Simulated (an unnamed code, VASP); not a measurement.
One calculation of GaN, two programs

```
CELL_PARAMETERS angstrom
3.15374 0.00000 0.00000
-1.57687 2.73122 0.00000
0.00000 0.00000 21.71308
ATOMIC_POSITIONS crystal
Ga 0.00000 0.00000 0.65951
N 0.33333 0.66667 0.66490
```

Alike in both runs: task single point; functional LDA; k mesh 12 × 12 × 1; occupations gaussian, width 0.04 eV; no spin polarisation.

|  | VASP | unnamed code |
| --- | --- | --- |
| version | VASP 6.6.1 | unnamed code |
| potentials or method | VASP PAW LDA potentials, release 64 (Ga_d, N), cutoff 520 eV | scalar-relativistic, plane waves, PAW |
| valence electrons in the cell | 18 | 18 |

VASP gave:

* gap on the k mesh at the Fermi level (eV): 2.42
* least direct gap on the mesh (eV): 2.60
* rms of the force components (eV/Å): 0.279

Q: What did the unnamed code give for the same quantities?

A: gap on the k mesh at the Fermi level (eV): 2.41; least direct gap on the mesh (eV): 2.60; rms of the force components (eV/Å): 0.284.

The unnamed code warns that its potentials were made for another functional, while VASP's fit it. LDA's correlation is that of Perdew and Zunger in VASP and of Perdew and Wang (1992) in the unnamed code. Atom by atom the forces differ by 0.005 eV/Å (rms over components).

Cost of the runs:

|  | VASP | unnamed code |
| --- | --- | --- |
| wall time | not given | 2.7 s |
| run on | 1 core | 4 threads |
| processor | AMD EPYC 7R13 (Zen 3) | Arm Neoverse V1 |
| launch command | `mpirun -np 1 vasp_std > vasp.out` | `dft run input.yaml --threads 4 --pin off --max-ram 11264MiB --backend cpu --events-out ev --progress --plain --runs-dir out` |

Each time is that of a single run on a host shared with other jobs, which can slow it. A time includes anything else that the run computed. The unnamed code was a development build. These times show the scale of the cost.
